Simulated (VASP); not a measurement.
ZrO2, 6 atoms in the cell. It takes space group P4_2/nmc (No. 137, tetragonal). The conventional cell has a = 3.596 Å, b = 3.596 Å, c = 5.332 Å, α = 90.00°, β = 90.00°, γ = 90.00°. Within 2.8 Å of Zr (site symmetry -4m2) lie 8 O at 2.10 to 2.40 Å. O (site symmetry 2mm) has 4 Zr at 2.10 to 2.40 Å and 6 O at 2.59 to 2.67 Å within 2.8 Å.  This cell differs from its parent crystal: zz strain of +3 %.

| Quantity | Value |
| --- | --- |
| Program | VASP 6.6.1 |
| Task | electric field gradients |
| Functional | PBEsol |
| Potentials or basis | VASP PAW PBE potentials, release 64 (Zr_sv, O) |
| Cutoff | 520 eV |
| k mesh | 6 × 6 × 4 |
| Occupations | fermi-dirac, width 0.01 eV |
| Spin | no spin polarisation |
| Dipole correction | no |
| Further INCAR settings | ALGO = Normal; EDIFF = 1e-08; NBANDS = 33 |

Potentials or basis: VASP PAW PBE potentials, release 64 (Zr_sv, O).

Command:

```console
$ cat potpaw_PBE.64/Zr_sv/POTCAR potpaw_PBE.64/O/POTCAR > POTCAR
$ mpirun -np 1 vasp_std > vasp.out
```

Hardware: 1 thread of Intel Xeon 8259CL (shared host).

Problem. How long does it take, and how much memory?

Solution. Run time: 2.1 min on 1 thread of Intel Xeon 8259CL, on a shared host, peak memory 0.21 GiB. Counts: scf iterations 17, k points 30.
